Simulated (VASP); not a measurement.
# NbC (Fm-3m) in VASP: further runs

Aim: see how the results for NbC move with the level of theory and the settings. Levels: PBEsol+D3(BJ), PBEsol+D4. Tasks: single point.

All numbers are computed with VASP 6.6.1; they aren't measurements. Logs are shortened: lines on timing, memory, paths and dates and some standing lists are left out, and cuts for length are marked.

### 1 The cell of the first run

The structure is cubic, space group Fm-3m (No. 225). The conventional cell has a = 4.418 Å, b = 4.418 Å, c = 4.418 Å, α = 90.00°, β = 90.00°, γ = 90.00°. Nb (site symmetry m-3m) has 6 C at 2.21 Å within 2.9 Å. Within 2.9 Å of C (site symmetry m-3m) lie 6 Nb at 2.21 Å.

### 2 Single point, PBEsol+D3(BJ)

Contents of INCAR:

```
SYSTEM = NbC
ALGO = Normal ; EDIFF = 1E-6
ENCUT = 600 ; GGA = PS
GGA_COMPAT = .False. ; ISIF = 2
ISMEAR = -1 ; IVDW = 12
LASPH = .True. ; LCHARG = .False.
LREAL = .False. ; LWAVE = .False.
NBANDS = 16 ; NELM = 120
PREC = Accurate ; SIGMA = 0.05
```

Contents of KPOINTS:

```
k-points
0
Gamma
  10 10 10
  0 0 0
```

Contents of POSCAR:

```
NbC
1.0
    0.0000000000      2.2087743679      2.2087743679
    2.2087743679      0.0000000000      2.2087743679
    2.2087743679      2.2087743679      0.0000000000
Nb C
1 1
Direct
    0.0000000000      0.0000000000      0.0000000000
    0.5000000000      0.5000000000      0.5000000000
```

Potentials or basis: VASP PAW PBE potentials, release 64 (Nb_sv, C).

Run with:

```bash
> cat potpaw_PBE.64/Nb_sv/POTCAR potpaw_PBE.64/C/POTCAR > POTCAR
> mpirun -np 1 vasp_std > vasp.out
```

OUTCAR:

```text
SYSTEM = NbC
   EDIFF = 1E-6
   ENCUT = 600
   GGA = PS
   ISIF = 2
   ISMEAR = -1
   IVDW = 12
   LASPH = .True.
   LREAL = .False.
   NELM = 120
   PREC = Accurate
 IVDW          = 12

 ion  position               nearest neighbor table
   1  0.000  0.000  0.000-   2 2.21   2 2.21   2 2.21   2 2.21   2 2.21   2 2.21
   2  0.500  0.500  0.500-   1 2.21   1 2.21   1 2.21   1 2.21   1 2.21   1 2.21

  LATTYP: Found a face centered cubic cell.
 ALAT       =     4.4175487358

  Lattice vectors:

 A1 = (   0.0000000000,   2.2087743679,   2.2087743679)
 A2 = (   2.2087743679,   0.0000000000,   2.2087743679)
 A3 = (   2.2087743679,   2.2087743679,   0.0000000000)

Analysis of symmetry for initial positions (statically):
=====================================================================
 Subroutine PRICEL returns:
 Original cell was already a primitive cell.

 Routine SETGRP: Setting up the symmetry group for a
 face centered cubic supercell.

 Subroutine GETGRP returns: Found 48 space group operations
 (whereof 48 operations were pure point group operations)
 out of a pool of 48 trial point group operations.

The static configuration has the point symmetry O_h .

Analysis of symmetry for dynamics (positions and initial velocities):
=====================================================================
 Subroutine PRICEL returns:
 Original cell was already a primitive cell.

 Routine SETGRP: Setting up the symmetry group for a
 face centered cubic supercell.

 Subroutine GETGRP returns: Found 48 space group operations
 (whereof 48 operations were pure point group operations)
 out of a pool of 48 trial point group operations.

The dynamic configuration has the point symmetry O_h .

 Subroutine INISYM returns: Found 48 space group operations
 (whereof 48 operations are pure point group operations),
 and found     1 'primitive' translations

----------------------------------------------------------------------------------------

                                     Primitive cell

  volume of cell :      21.5518

  direct lattice vectors                    reciprocal lattice vectors
     0.000000000  2.208774368  2.208774368    -0.226369885  0.226369885  0.226369885
     2.208774368  0.000000000  2.208774368     0.226369885 -0.226369885  0.226369885
     2.208774368  2.208774368  0.000000000     0.226369885  0.226369885 -0.226369885

  length of vectors
     3.123678667  3.123678667  3.123678667     0.392084142  0.392084142  0.392084142

  position of ions in fractional coordinates (direct lattice)
     0.000000000  0.000000000  0.000000000
     0.500000000  0.500000000  0.500000000

  ion indices of the primitive-cell ions
   primitive index   ion index
                 1           1
                 2           2

----------------------------------------------------------------------------------------

 KPOINTS: k-points

Automatic generation of k-mesh.
 Grid dimensions read from file:
 generate k-points for:   10   10   10

 Generating k-lattice:

  Cartesian coordinates                     Fractional coordinates (reciprocal lattice)
    -0.022636989  0.022636989  0.022636989     0.100000000  0.000000000  0.000000000
     0.022636989 -0.022636989  0.022636989     0.000000000  0.100000000  0.000000000
     0.022636989  0.022636989 -0.022636989     0.000000000  0.000000000  0.100000000

  Length of vectors
     0.039208414  0.039208414  0.039208414

  Shift w.r.t. Gamma in fractional coordinates (k-lattice)
     0.000000000  0.000000000  0.000000000

 Subroutine IBZKPT returns following result:
 ===========================================

 Found     47 irreducible k-points:

 Following reciprocal coordinates:
            Coordinates               Weight
  0.000000  0.000000  0.000000      1.000000
  0.100000  0.000000  0.000000      8.000000
  0.200000  0.000000  0.000000      8.000000
  0.300000  0.000000  0.000000      8.000000
  0.400000  0.000000  0.000000      8.000000
  0.500000  0.000000  0.000000      4.000000
[... 16 lines left out ...]
  0.300000  0.300000  0.000000      6.000000
  0.400000  0.300000  0.000000     24.000000
 [... further k-points ...]
   k-points           NKPTS =     47   k-points in BZ     NKDIM =     47   number of bands    NBANDS=     16
   number of dos      NEDOS =    301   number of ions     NIONS =      2
   total plane-waves  NPLWV =  21952
   dimension x,y,z NGX =    28 NGY =   28 NGZ =   28
   dimension x,y,z NGXF=    56 NGYF=   56 NGZF=   56
   ions per type =               1   1
   NGX,Y,Z   is equivalent  to a cutoff of  14.90, 14.90, 14.90 a.u.
   NGXF,Y,Z  is equivalent  to a cutoff of  29.80, 29.80, 29.80 a.u.
 SYSTEM =  NbC
   PREC   = accura    normal or accurate (medium, high low for compatibility)
   ISTART =      0    job   : 0-new  1-cont  2-samecut
   ICHARG =      2    charge: 1-file 2-atom 10-const
   ISPIN  =      1    spin polarized calculation?
   LNONCOLLINEAR =      F non collinear calculations
   LSORBIT =      F    spin-orbit coupling
   LASPH  =      T    aspherical Exc in radial PAW
   ENCUT  =  600.0 eV  44.10 Ry    6.64 a.u.   6.24  6.24  6.24*2*pi/ulx,y,z
   NELM   =    120;   NELMIN=  2; NELMDL= -5     # of ELM steps
   EDIFF  = 0.1E-05   stopping-criterion for ELM
   LREAL  =      F    real-space projection
   EDIFFG = 0.1E-04   stopping-criterion for IOM
   NSW    =      0    number of steps for IOM
   IBRION =     -1    ionic relax: 0-MD 1-quasi-New 2-CG
   NFREE  =      0    steps in history (QN), initial steepest desc. (CG)
   ISIF   =      2    stress and relaxation
   ISYM   =      2    0-nonsym 1-usesym 2-fastsym
   POTIM  = 0.5000    time-step for ionic-motion
   TEBEG  =    0.0;   TEEND  =   0.0 temperature during run
   PSTRESS=    0.0 pullay stress
   NELECT =      17.0000    total number of electrons
   NUPDOWN=      -1.0000    fix difference up-down
   EMIN   =  10.00;   EMAX   =-10.00  energy-range for DOS
   EFERMI =   0.00;   METHOD = LEGACY
   ISMEAR =    -1;   SIGMA  =   0.05  broadening in eV -4-tet -1-fermi 0-gaus
   EFERMI_NEDOS =   21; number of points for ismear=-14 and -15
   IALGO  =     38    algorithm
   IMIX   =      4    mixing-type and parameters
     AMIX     =   0.40;   BMIX     =  1.00
     AMIX_MAG =   1.60;   BMIX_MAG =  1.00
  volume/ion in A,a.u.               =      10.78        72.72
  Fermi-wavevector in a.u.,A,eV,Ry     =   1.512620  2.858437 31.130384  2.288019
  Thomas-Fermi vector in A             =   2.622520
   LORBIT       =      0    0 simple, 1 ext, 2 COOP (PROOUT), +10 PAW based schemes
   GGA     = PS    functional components
   LHFCALC =     F    Hartree Fock is set to
   AEXX    =    0.0000 exact exchange contribution
   IVDW    =    12    specifies the selected vdW correction
   LEPSILON=     F    determine dielectric tensor
   LRPA    =     F    only Hartree local field effects (RPA)
 non-spin polarized calculation
  energy-cutoff  :      600.00
  volume of cell :       21.55
 maximum number of plane-waves:       728
 NGX is ok and might be reduce to    28
   NGX = 13   NGY = 13   NGZ = 13

 number of electron      17.0000000 magnetization

 Free energy of the ion-electron system (eV)
  ---------------------------------------------------
  ext. energy  EPLUGINS =         0.00000000
  ---------------------------------------------------
  free energy    TOTEN  =       -21.86191725 eV

  energy without entropy =      -21.85918520  energy(sigma->0) =      -21.86055123

 E-fermi :  12.9134     XC(G=0): -13.4109

 val. band max:       12.8103408734   @ k =  -0.4000   0.4000   0.1000
 cond. band min:      13.0707817344   @ k =  -0.2000   0.2000   0.0000
 fundamental gap:      0.2604408610
 Fermi energy:        12.9133719727

 k-point     1 :       0.0000    0.0000    0.0000
  band No.  band energies     occupation
      1     -42.5994      2.00000
      2     -18.3061      2.00000
      3     -18.3061      2.00000
      4     -18.3061      2.00000
      5      -0.6260      2.00000
      6      11.5852      2.00000
[... 8 lines left out ...]
     15      22.8936      0.00000
     16      35.8508      0.00000

 k-point     2 :       0.1000    0.0000    0.0000
  band No.  band energies     occupation
      1     -42.5874      2.00000
      2     -18.4050      2.00000
      3     -18.3151      2.00000
      4     -18.3151      2.00000
      5      -0.3581      2.00000
      6      10.5971      2.00000
[... 8 lines left out ...]
     15      23.5317      0.00000
     16      34.0238      0.00000

 k-point     3 :       0.2000    0.0000    0.0000
  band No.  band energies     occupation
      1     -42.5559      2.00000
      2     -18.6568      2.00000
      3     -18.3385      2.00000
      4     -18.3385      2.00000
      5       0.3819      2.00000
      6       8.9931      2.00000
[... 8 lines left out ...]
     15      25.0113      0.00000
     16      31.8377      0.00000

 k-point     4 :       0.3000    0.0000    0.0000
  band No.  band energies     occupation
      1     -42.5166      2.00000
      2     -18.9551      2.00000
      3     -18.3672      2.00000
      4     -18.3672      2.00000
      5       1.4335      2.00000
      6       7.3862      2.00000
[... 8 lines left out ...]
     15      26.5005      0.00000
     16      29.0767      0.00000
[... 324 lines left out ...]
 k-point    22 :      -0.2000    0.2000    0.0000
  band No.  band energies     occupation
      1     -42.5029      2.00000
      2     -18.9002      2.00000
      3     -18.5601      2.00000
      4     -18.3560      2.00000
      5       1.5825      2.00000
      6       7.1520      2.00000
[... 8 lines left out ...]
     15      26.0825      0.00000
     16      27.9645      0.00000

 k-point    23 :       0.3000    0.3000    0.0000
  band No.  band energies     occupation
      1     -42.4891      2.00000
      2     -18.8859      2.00000
      3     -18.5224      2.00000
      4     -18.5224      2.00000
      5       1.0262      2.00000
      6       7.4264      2.00000
[... 8 lines left out ...]
     15      27.7574      0.00000
     16      28.4930      0.00000

 k-point    24 :       0.4000    0.3000    0.0000
  band No.  band energies     occupation
      1     -42.4637      2.00000
      2     -19.0062      2.00000
      3     -18.5865      2.00000
      4     -18.5565      2.00000
      5       1.1508      2.00000
      6       7.6719      2.00000
[... 8 lines left out ...]
     15      25.9982      0.00000
     16      28.7608      0.00000

 [... further k-points ...]

------------------------ aborting loop because EDIFF is reached ----------------------------------------

 Edisp (eV)   -0.95634

 E8    (eV) :    -0.6427

  FORCE on cell =-STRESS in cart. coord.  units (eV):
  Direction    XX          YY          ZZ          XY          YZ          ZX
  --------------------------------------------------------------------------------------
  -------------------------------------------------------------------------------------
  Total      -0.07962    -0.07962    -0.07962     0.00000     0.00000     0.00000
  in kB      -5.91896    -5.91896    -5.91896     0.00000     0.00000     0.00000
  external pressure =       -5.92 kB  Pullay stress =        0.00 kB

 VOLUME and BASIS-vectors are now :
 -----------------------------------------------------------------------------
  energy-cutoff  :      600.00
  volume of cell :       21.55
      direct lattice vectors                 reciprocal lattice vectors
     0.000000000  2.208774368  2.208774368    -0.226369885  0.226369885  0.226369885
     2.208774368  0.000000000  2.208774368     0.226369885 -0.226369885  0.226369885
     2.208774368  2.208774368  0.000000000     0.226369885  0.226369885 -0.226369885

 POSITION                                       TOTAL-FORCE (eV/Angst)
 -----------------------------------------------------------------------------------
      0.00000      0.00000      0.00000         0.000000      0.000000      0.000000
      2.20877      2.20877      2.20877         0.000000      0.000000      0.000000
 -----------------------------------------------------------------------------------
    total drift:                               -0.000000      0.000000      0.000000

  FREE ENERGIE OF THE ION-ELECTRON SYSTEM (eV)
  ---------------------------------------------------
  free  energy   TOTEN  =       -22.8182564798 eV

  energy  without entropy=      -22.8155244241  energy(sigma->0) =      -22.81689045
```

Wall time 18 s (1 thread of Intel Xeon Platinum 8375C at 2.90GHz (Ice Lake), shared host); peak memory 0.17 GiB.

What came out:

| Quantity | Value |
| --- | --- |
| Free energy | -22.8183 eV |
| Pressure | -0.6 GPa |
| Band gap on the k mesh | zero (an odd number of electrons rules out a gap without spin polarisation) |
| Dispersion energy per atom | -0.478 eV |

Caveat: the PAW data sets were made with another functional, which shifts forces and pressure a little.

(Part 1 of 2 ends here.)
